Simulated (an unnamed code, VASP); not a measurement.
# Bi2Te3 in VASP and in the unnamed code

File INCAR:

```
SYSTEM = Bi2Te3
PREC     = Accurate       ! precision mode
ENCUT    = 520            ! plane-wave cutoff, eV
EDIFF    = 1E-8           ! SCF threshold, eV
ISMEAR   = -1             ! smearing method
SIGMA    = 0.08           ! smearing width, eV
LREAL    = .FALSE.        ! projectors in reciprocal space
LASPH    = .TRUE.         ! aspherical terms in the spheres
NELM     = 80             ! most SCF steps
ALGO     = Normal         ! electronic algorithm
ISIF     = 2              ! what is computed and relaxed
LWAVE    = .FALSE.        ! write WAVECAR
LCHARG   = .FALSE.        ! write CHGCAR
LEFG     = .TRUE.       
NBANDS   = 32             ! bands
```

KPOINTS

```
regular mesh
0
G
  8 8 8
  0 0 0
```

File POSCAR:

```
Bi2Te3
1.0
    2.2231275163      1.2835232699     10.0125439065
   -2.2231275163      1.2835232699     10.0125439065
    0.0000000000     -2.5670465399     10.0125439065
Bi Te
2 3
Direct
    0.8120000000      0.8120000000      0.8120000000
    0.4020000000      0.4020000000      0.4020000000
    0.6110000000      0.6110000000      0.6110000000
    0.2000000000      0.2000000000      0.2000000000
    0.0000000000      0.0000000000      0.0000000000
```

Input for the unnamed code:

```yaml
crystal:
  lattice:
    - [2.2231275163, 1.2835232699, 10.0125439065]
    - [-2.2231275163, 1.2835232699, 10.0125439065]
    - [0.0, -2.5670465399, 10.0125439065]
  atoms:
    - { symbol: Bi, position: [0.812, 0.812, 0.812] }
    - { symbol: Bi, position: [0.402, 0.402, 0.402] }
    - { symbol: Te, position: [0.611, 0.611, 0.611] }
    - { symbol: Te, position: [0.2, 0.2, 0.2] }
    - { symbol: Te, position: [0.0, 0.0, 0.0] }
kpoints:
  mp_grid: { grid: [8, 8, 8] }
scf:
  occupations: { method: fermi_dirac, width: 0.08 }
hamiltonian:
  xc: lda
  pseudopotentials: { kind: paw }
output:
  forces: true
  stress: true
  eigenvalues: true
  efg: { contact_densities: true }
```

Alike in both runs: task electric field gradients; functional LDA; k mesh 8 × 8 × 8; occupations fermi-dirac, width 0.08 eV; no spin polarisation.

|  | VASP | unnamed code |
| --- | --- | --- |
| version | VASP 6.6.1 | unnamed code |
| potentials or method | VASP PAW LDA potentials, release 64 (Bi_d, Te) | PAW with the unnamed code's default frozen-core files, scalar-relativistic |
| plane-wave cutoff (eV) | 520 | 420 |
| valence electrons in the cell | 48 | 78 |

```csv
,VASP,unnamed code,unnamed code less VASP
pressure (GPa),-2.7,-2.8,-0.07
"traceless stress, the component that is largest in VASP (GPa)",-0.74,-0.74,+0.003
rms of the force components (eV/Å),0.407,0.398,-0.0084
size of Vzz on the site where it differs most (V/Å²),51.3,57.9,+6.52
```

LDA's correlation is that of Perdew and Zunger in VASP and of Perdew and Wang (1992) in the unnamed code. Atom by atom the forces differ by 0.011 eV/Å (rms over components). VASP's potentials hold 48 valence electrons a cell and the unnamed code's 78, so a difference there can come from the potentials and not from the codes.

Spin-orbit coupling is off throughout.

How long it took:

|  | VASP | unnamed code |
| --- | --- | --- |
| wall time | not given | 12 s |
| run on | 1 core | 2 threads |
| processor | Intel Xeon 8481C | Intel Xeon 6975P-C (Granite Rapids) |
| launch command | `mpirun -np 1 vasp_std > vasp.out` | `dft run input.yaml --threads 2 --pin off --max-ram 8192MiB --backend cpu --events-out ev --progress --plain --runs-dir out` |

Each run was timed once on a host shared with other jobs, which can slow it. A time includes anything else that the run computed. The unnamed code was a development build.
